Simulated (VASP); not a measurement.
Input of a VASP 6.6.1 run:

INCAR

```
SYSTEM = Cr
  PREC = Accurate
  ENCUT = 520
  EDIFF = 1E-6
  ISMEAR = 0
  SIGMA = 0.1
  LREAL = .FALSE.
  LASPH = .TRUE.
  NELM = 100
  ALGO = Fast
  ISIF = 2
  LWAVE = .FALSE.
  LCHARG = .FALSE.
  GGA = PE
  NBANDS = 19
```

Contents of KPOINTS:

```
regular mesh
0
G
  18 18 18
  0 0 0
```

File POSCAR:

```
Cr
1.0
    3.0186998173      0.0000000000      0.0000000000
    0.0000000000      3.0186998173      0.0000000000
    0.0000000000      0.0000000000      2.7453081357
Cr
2
Direct
    0.0000000000      0.0000000000      0.0000000000
    0.5000000000      0.5000000000      0.5000000000
```

Potentials or basis: VASP PAW PBE potentials, release 64 (Cr_pv).

Command:

```bash
$ cat potpaw_PBE.64/Cr_pv/POTCAR > POTCAR
$ mpirun -np 1 vasp_std > vasp.out
```

Question: Estimate the band gap on the k mesh.

Answer: Zero (bands 12 and 13 overlap by 1.63 eV).

Question: What does it give for the pressure?

Answer: -16.4 GPa.

Stress tensor (GPa, compression positive):
```
-25.28   0.00   0.00
  0.00 -25.28   0.00
  0.00   0.00   1.46
```

Caveat: the cell differs from its parent crystal (biaxial strain in the a-b plane: +6.0 %); the stress differs along the axes, from -25 to 1 GPa; the run has no spin polarisation. Spin polarisation is off, so any magnetic state and its effect on volume and gap are missing.

The PBE single point behind this (2 atoms in its input) needed 8.5 min of wall time on one MPI rank of AMD EPYC 7571. The host was shared with other jobs.
